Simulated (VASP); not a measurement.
# OsBrCl in VASP: notebook

The runs below take OsBrCl through relaxation of cell and atoms, with PBE, PBEsol, LDA.

Everything below comes from runs of VASP 6.6.1. Logs are shortened: lines on timing, memory, paths and dates and some standing lists are left out, and cuts for length are marked.

## 1. The cell of the first run

The cell holds a slab with vacuum, 3 atoms: a = 3.360 Å, b = 3.360 Å, c = 18.000 Å, α = 90.00°, β = 90.00°, γ = 120.00°.

## 2. Relaxation of cell and atoms, PBE

INCAR reads:

```
ALGO = Normal
DIPOL = 0.5 0.5 0.500
EDIFF = 1E-7
EDIFFG = -0.005
ENCUT = 500
GGA = PE
GGA_COMPAT = F
IBRION = 2
IDIPOL = 3
ISIF = 3
ISMEAR = -1
LASPH = T
LATTICE_CONSTRAINTS = .TRUE. .TRUE. .FALSE.
LCHARG = F
LDIPOL = T
LREAL = F
LWAVE = F
NELM = 120
NELMDL = -8
NELMIN = 4
NSW = 80
PREC = Accurate
SIGMA = 0.02
```

KPOINTS reads:

```
k-points
0
Gamma
  12 12 1
```

POSCAR reads:

```
OsBrCl
1.0
    3.3600161400      0.0000000000      0.0000000000
   -1.6800080700      2.9098593344      0.0000000000
    0.0000000000      0.0000000000     18.0000000000
Os Cl Br
1 1 1
Direct
    0.3333333333      0.6666666667      0.5000000000
    0.6666666667      0.3333333333      0.5911290467
    0.6666666667      0.3333333333      0.4088709533
```

Potentials or basis: VASP PAW PBE potentials, release 64 (Os, Cl, Br).

Launch:

```
$ cat potpaw_PBE.64/Os/POTCAR potpaw_PBE.64/Cl/POTCAR potpaw_PBE.64/Br/POTCAR > POTCAR
$ mpirun -np 1 vasp_std > vasp.out
```

OUTCAR:

```text
EDIFF = 1E-7
   EDIFFG = -0.005
   ENCUT = 500
   GGA = PE
   IBRION = 2
   ISIF = 3
   ISMEAR = -1
   LASPH = T
   LREAL = F
   NELM = 120
   NELMDL = -8
   NELMIN = 4
   NSW = 80
   PREC = Accurate

 ion  position               nearest neighbor table
   1  0.333  0.667  0.500-   2 2.54   3 2.54   2 2.54   3 2.54   2 2.54   3 2.54
   2  0.667  0.333  0.591-   1 2.54   1 2.54   1 2.54
   3  0.667  0.333  0.409-   1 2.54   1 2.54   1 2.54

  LATTYP: Found a hexagonal cell.
 ALAT       =     3.3600161400
 C/A-ratio  =     5.3571171238

  Lattice vectors:

 A1 = (   3.3600161400,   0.0000000000,   0.0000000000)
 A2 = (  -1.6800080700,   2.9098593344,   0.0000000000)
 A3 = (   0.0000000000,   0.0000000000,  18.0000000000)

Analysis of symmetry for initial positions (statically):
=====================================================================
 Subroutine PRICEL returns:
 Original cell was already a primitive cell.

 Routine SETGRP: Setting up the symmetry group for a
 hexagonal supercell.

 Subroutine GETGRP returns: Found  6 space group operations
 (whereof  6 operations were pure point group operations)
 out of a pool of 24 trial point group operations.

The static configuration has the point symmetry C_3v.

Analysis of symmetry for dynamics (positions and initial velocities):
=====================================================================
 Subroutine PRICEL returns:
 Original cell was already a primitive cell.

 Routine SETGRP: Setting up the symmetry group for a
 hexagonal supercell.

 Subroutine GETGRP returns: Found  6 space group operations
 (whereof  6 operations were pure point group operations)
 out of a pool of 24 trial point group operations.

The dynamic configuration has the point symmetry C_3v.

 Subroutine INISYM returns: Found  6 space group operations
 (whereof  6 operations are pure point group operations),
 and found     1 'primitive' translations

----------------------------------------------------------------------------------------

                                     Primitive cell

  volume of cell :     175.9891

  direct lattice vectors                    reciprocal lattice vectors
     3.360016140  0.000000000  0.000000000     0.297617618  0.171829612  0.000000000
    -1.680008070  2.909859334  0.000000000     0.000000000  0.343659224  0.000000000
     0.000000000  0.000000000 18.000000000     0.000000000  0.000000000  0.055555556

  length of vectors
     3.360016140  3.360016140 18.000000000     0.343659224  0.343659224  0.055555556

  position of ions in fractional coordinates (direct lattice)
     0.333333333  0.666666667  0.500000000
     0.666666667  0.333333333  0.591129047
     0.666666667  0.333333333  0.408870953

  ion indices of the primitive-cell ions
   primitive index   ion index
                 1           1
                 2           2
                 3           3

----------------------------------------------------------------------------------------

 KPOINTS: k-points

Automatic generation of k-mesh.
 Grid dimensions read from file:
 generate k-points for:   12   12    1

 Generating k-lattice:

  Cartesian coordinates                     Fractional coordinates (reciprocal lattice)
     0.024801468  0.014319134  0.000000000     0.083333333  0.000000000  0.000000000
     0.000000000  0.028638269  0.000000000     0.000000000  0.083333333  0.000000000
     0.000000000  0.000000000  0.055555556     0.000000000  0.000000000  1.000000000

  Length of vectors
     0.028638269  0.028638269  0.055555556

  Shift w.r.t. Gamma in fractional coordinates (k-lattice)
     0.000000000  0.000000000  0.000000000

 Subroutine IBZKPT returns following result:
 ===========================================

 Found     19 irreducible k-points:

 Following reciprocal coordinates:
            Coordinates               Weight
  0.000000  0.000000  0.000000      1.000000
  0.083333  0.000000  0.000000      6.000000
  0.166667  0.000000  0.000000      6.000000
  0.250000  0.000000  0.000000      6.000000
  0.333333  0.000000  0.000000      6.000000
  0.416667  0.000000  0.000000      6.000000
[... 11 lines left out ...]
  0.333333  0.250000  0.000000     12.000000
  0.333333  0.333333  0.000000      2.000000
   k-points           NKPTS =     19   k-points in BZ     NKDIM =     19   number of bands    NBANDS=     15
   number of dos      NEDOS =    301   number of ions     NIONS =      3
   total plane-waves  NPLWV = 109760
   dimension x,y,z NGX =    28 NGY =   28 NGZ =  140
   dimension x,y,z NGXF=    56 NGYF=   56 NGZF=  280
   ions per type =               1   1   1
   NGX,Y,Z   is equivalent  to a cutoff of  13.85, 13.85, 12.93 a.u.
   NGXF,Y,Z  is equivalent  to a cutoff of  27.71, 27.71, 25.86 a.u.
 SYSTEM =  unknown system
   PREC   = accura    normal or accurate (medium, high low for compatibility)
   ISTART =      0    job   : 0-new  1-cont  2-samecut
   ICHARG =      2    charge: 1-file 2-atom 10-const
   ISPIN  =      1    spin polarized calculation?
   LNONCOLLINEAR =      F non collinear calculations
   LSORBIT =      F    spin-orbit coupling
   LASPH  =      T    aspherical Exc in radial PAW
   ENCUT  =  500.0 eV  36.75 Ry    6.06 a.u.   6.13  6.13 32.82*2*pi/ulx,y,z
   NELM   =    120;   NELMIN=  4; NELMDL= -8     # of ELM steps
   EDIFF  = 0.1E-06   stopping-criterion for ELM
   LREAL  =      F    real-space projection
   EDIFFG = -.5E-02   stopping-criterion for IOM
   NSW    =     80    number of steps for IOM
   IBRION =      2    ionic relax: 0-MD 1-quasi-New 2-CG
   NFREE  =      1    steps in history (QN), initial steepest desc. (CG)
   ISIF   =      3    stress and relaxation
   ISYM   =      2    0-nonsym 1-usesym 2-fastsym
   POTIM  = 0.5000    time-step for ionic-motion
   TEBEG  =    0.0;   TEEND  =   0.0 temperature during run
   PSTRESS=    0.0 pullay stress
   NELECT =      22.0000    total number of electrons
   NUPDOWN=      -1.0000    fix difference up-down
   EMIN   =  10.00;   EMAX   =-10.00  energy-range for DOS
   EFERMI =   0.00;   METHOD = LEGACY
   ISMEAR =    -1;   SIGMA  =   0.02  broadening in eV -4-tet -1-fermi 0-gaus
   EFERMI_NEDOS =   21; number of points for ismear=-14 and -15
   IALGO  =     38    algorithm
   IMIX   =      4    mixing-type and parameters
     AMIX     =   0.40;   BMIX     =  1.00
     AMIX_MAG =   1.60;   BMIX_MAG =  1.00
  volume/ion in A,a.u.               =      58.66       395.88
  Fermi-wavevector in a.u.,A,eV,Ry     =   0.818566  1.546866  9.116591  0.670051
  Thomas-Fermi vector in A             =   1.929216
   LORBIT       =      0    0 simple, 1 ext, 2 COOP (PROOUT), +10 PAW based schemes
   GGA     = PE    functional components
   LHFCALC =     F    Hartree Fock is set to
   AEXX    =    0.0000 exact exchange contribution
   IVDW    =     0    specifies the selected vdW correction
   LEPSILON=     F    determine dielectric tensor
   LRPA    =     F    only Hartree local field effects (RPA)
 conjugate gradient relaxation of ions
 non-spin polarized calculation
  energy-cutoff  :      500.00
  volume of cell :      175.99
 maximum number of plane-waves:      4512
 NGX is ok and might be reduce to    28
   NGX = 13   NGY = 13   NGZ = 65

 dipolmoment           0.000000      0.000000     -0.000013 electrons x Angstroem

--------------------------------------- Ionic step        1  -------------------------------------------

 number of electron      21.9999997 magnetization

 Free energy of the ion-electron system (eV)
  ---------------------------------------------------
  ext. energy  EPLUGINS =         0.00000000
  ---------------------------------------------------
  free energy    TOTEN  =       -11.90920631 eV

  energy without entropy =      -11.90221584  energy(sigma->0) =      -11.90571108

------------------------ aborting loop because EDIFF is reached ----------------------------------------

  FORCE on cell =-STRESS in cart. coord.  units (eV):
  Direction    XX          YY          ZZ          XY          YZ          ZX
  --------------------------------------------------------------------------------------
  -------------------------------------------------------------------------------------
  Total        1.5699081      1.5699081      1.1259948      0.0000000      0.0000000      0.0000000
  in kB       14.2921959     14.2921959     10.2508788      0.0000000      0.0000000      0.0000000
  external PRESSURE =      12.9450902 kB  Pullay stress =       0.0000000 kB
[... 92 lines left out ...]
  FREE ENERGIE OF THE ION-ELECTRON SYSTEM (eV)
  ---------------------------------------------------
  free  energy   TOTEN  =       -11.9400879688 eV

  energy  without entropy=      -11.9327618631  energy(sigma->0) =      -11.93642492

[... ionic steps 4 to 17 ...]

--------------------------------------- Ionic step       18  -------------------------------------------

 number of electron      21.9999999 magnetization

------------------------ aborting loop because EDIFF is reached ----------------------------------------
[... 69 lines left out ...]
--------------------------------------- Ionic step       20  -------------------------------------------

 number of electron      21.9999999 magnetization

 dipolmoment           0.000000      0.000000      0.172455 electrons x Angstroem

 Free energy of the ion-electron system (eV)
  ---------------------------------------------------
  ext. energy  EPLUGINS =         0.00000000
  ---------------------------------------------------
  free energy    TOTEN  =       -12.39214550 eV

  energy without entropy =      -12.39214272  energy(sigma->0) =      -12.39214411

 E-fermi :  -1.3214     XC(G=0):  -3.8631

 val. band max:       -1.4888190219   @ k =   0.3333   0.3333   0.0000
 cond. band min:      -1.1469640836   @ k =   0.5000   0.0000   0.0000
 fundamental gap:      0.3418549383
 Fermi energy:        -1.3214267932

 k-point     1 :       0.0000    0.0000    0.0000
  band No.  band energies     occupation
      1     -20.0272      2.00000
      2     -16.9836      2.00000
      3      -9.0828      2.00000
      4      -7.7071      2.00000
      5      -7.7071      2.00000
      6      -5.0488      2.00000
      7      -4.6161      2.00000
      8      -4.6161      2.00000
      9      -2.6026      2.00000
     10      -2.3016      2.00000
     11      -2.3016      2.00000
     12      -0.6739      0.00000
     13      -0.6739      0.00000
     14      -0.1278      0.00000
[... 313 lines left out ...]
      4      -8.8485      2.00000
      5      -7.7805      2.00000
      6      -6.0184      2.00000
      7      -5.6861      2.00000
      8      -5.2387      2.00000
      9      -3.5909      2.00000
     10      -2.8289      2.00000
     11      -1.4888      1.99954
     12      -0.6001      0.00000
     13      -0.3908      0.00000
     14       2.5600      0.00000
     15       3.2030      0.00000

------------------------ aborting loop because EDIFF is reached ----------------------------------------

 vacuum level on the upper side and lower side of the slab       (xc-potential included)         1.277        -1.483

  FORCE on cell =-STRESS in cart. coord.  units (eV):
  Direction    XX          YY          ZZ          XY          YZ          ZX
  --------------------------------------------------------------------------------------
  -------------------------------------------------------------------------------------
  Total       -0.0122387     -0.0122387     -0.0195342     -0.0000000      0.0000000      0.0000000
  in kB       -0.0989196     -0.0989196     -0.1578860     -0.0000000      0.0000000      0.0000000
  external PRESSURE =      -0.1185751 kB  Pullay stress =       0.0000000 kB
[... 18 lines left out ...]
  FREE ENERGIE OF THE ION-ELECTRON SYSTEM (eV)
  ---------------------------------------------------
  free  energy   TOTEN  =       -12.3921454986 eV

  energy  without entropy=      -12.3921427223  energy(sigma->0) =      -12.39214411

 reached required accuracy - stopping structural energy minimisation

 vacuum level on the upper side and lower side of the slab         4.371         1.531
```

Run time: 8.2 min. Hardware: 1 thread of Intel Xeon 6975P-C (Granite Rapids), shared host; peak memory 0.38 GiB.

What came out:

| Quantity | Value |
| --- | --- |
| Free energy | -12.3921 eV |
| Relaxed cell | a = 3.566 Å, b = 3.566 Å, c = 18.000 Å, α = 90.00°, β = 90.00°, γ = 120.00° |
| Space group after relaxing (to 0.1 Å) | P3m1 (No. 156) |
| Energy gained by relaxing | 161.0 meV/atom |
| Ionic steps | 20 |
| Band gap on the k mesh | 0.34 eV (least direct gap 0.79 eV) |

Forces in eV/Å, atoms in the order of the input:
```
Os   0.000  0.000  0.001
Cl   0.000  0.000 -0.002
Br   0.000  0.000  0.002
```

Step by step:
| step | energy change (eV) | largest force (eV/Å) | pressure (GPa) | volume (Å³) |
| --- | --- | --- | --- | --- |
| 1 | 0.0000 | 0.3738 | 1.29 | 175.99 |
| 2 | -0.0255 | 0.4131 | -0.59 | 184.99 |
| 3 | -0.0309 | 0.2053 | -0.07 | 182.22 |
| 4 | -0.0358 | 0.3260 | -0.10 | 182.93 |
| 5 | -0.0626 | 0.6195 | -0.15 | 185.06 |
| 6 | -0.1781 | 1.5605 | -0.29 | 189.35 |
| 7 | -0.4785 | 0.3178 | -0.32 | 198.07 |
| 8 | -0.4774 | 0.3125 | -0.26 | 199.19 |
| 9 | -0.4795 | 0.1953 | -0.30 | 198.52 |
| 10 | -0.4561 | 1.0417 | 0.68 | 196.93 |
| 11 | -0.4805 | 0.1867 | -0.15 | 198.25 |
| 12 | -0.4819 | 0.0701 | 0.14 | 196.95 |
| 13 | -0.4825 | 0.0378 | 0.04 | 197.39 |
| 14 | -0.4827 | 0.0863 | -0.10 | 198.52 |
| 15 | -0.4828 | 0.0620 | -0.05 | 198.10 |
| 16 | -0.4829 | 0.0423 | -0.01 | 198.48 |
| 17 | -0.4829 | 0.0033 | -0.02 | 198.32 |
| 18 | -0.4829 | 0.0064 | -0.03 | 198.30 |
| 19 | -0.4829 | 0.0126 | 0.03 | 198.00 |
| 20 | -0.4829 | 0.0024 | -0.01 | 198.23 |

Final structure:
```
Os Cl Br
1.0
     3.56599    0.00000    0.00000
    -1.78300    3.08824    0.00000
     0.00000    0.00000   18.00000
Os Cl Br
1 1 1
Direct
  0.33333 0.66667 0.48854
  0.66667 0.33333 0.59160
  0.66667 0.33333 0.41986
```

Levels at points of the mesh, in eV from the valence-band top:
```csv
k point,band 8,band 9,band 10,band 11,band 12,band 13,band 14,band 15
"(0.00, 0.00, 0.00)",-3.13,-1.11,-0.81,-0.81,0.81,0.81,1.36,2.96
"(0.50, 0.00, 0.00)",-3.24,-2.13,-0.58,-0.55,0.34,1.06,2.96,5.11
```

Caveat: the relaxation moved the vacuum too, so the length across it says nothing of the material; spin-orbit coupling is left out, which moves the levels of the heavy elements.

(Continued in part 2 of 2.)
